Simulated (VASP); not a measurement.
Here is a VASP 6.6.1 calculation.

Contents of INCAR:

```
PREC = Accurate
ENCUT = 520
EDIFF = 1E-6
ISMEAR = 0
SIGMA = 0.02
LREAL = False
LASPH = True
NELM = 120
ALGO = Normal
ISIF = 2
LWAVE = False
LCHARG = True
LDIPOL = True
IDIPOL = 3
DIPOL = 0.5 0.5 0.378
GGA = PS
LELF = True
LVHAR = True
LVACPOTAV = True
NBANDS = 11
GGA_COMPAT = False
NELMDL = -8
```

Contents of KPOINTS:

```
Automatic mesh
0
Gamma
  12 12 1
```

The input POSCAR:

```
SiC
1.0
    3.0853434784     -0.0000002925      0.0000000000
   -1.5426714859      2.6719859780      0.0000000000
    0.0000000000      0.0000000000     23.8000000000
Si C
1 1
Direct
    0.3333333333      0.6666666667      0.3781512605
    0.6666666667      0.3333333333      0.3781512605
```

Potentials or basis: VASP PAW PBE potentials, release 64 (Si, C).

Command:

```console
$ cat potpaw_PBE.64/Si/POTCAR potpaw_PBE.64/C/POTCAR > POTCAR
$ mpirun -np 1 vasp_std > vasp.out
```

Problem. What does it give for the band gap on the k mesh?

Solution. 2.52 eV, indirect (least direct gap 2.56 eV).

The PBEsol single point behind this (2 atoms in its input) took 4.4 min on one MPI rank of Intel Xeon 8259CL. The host was shared, so the time is rough.
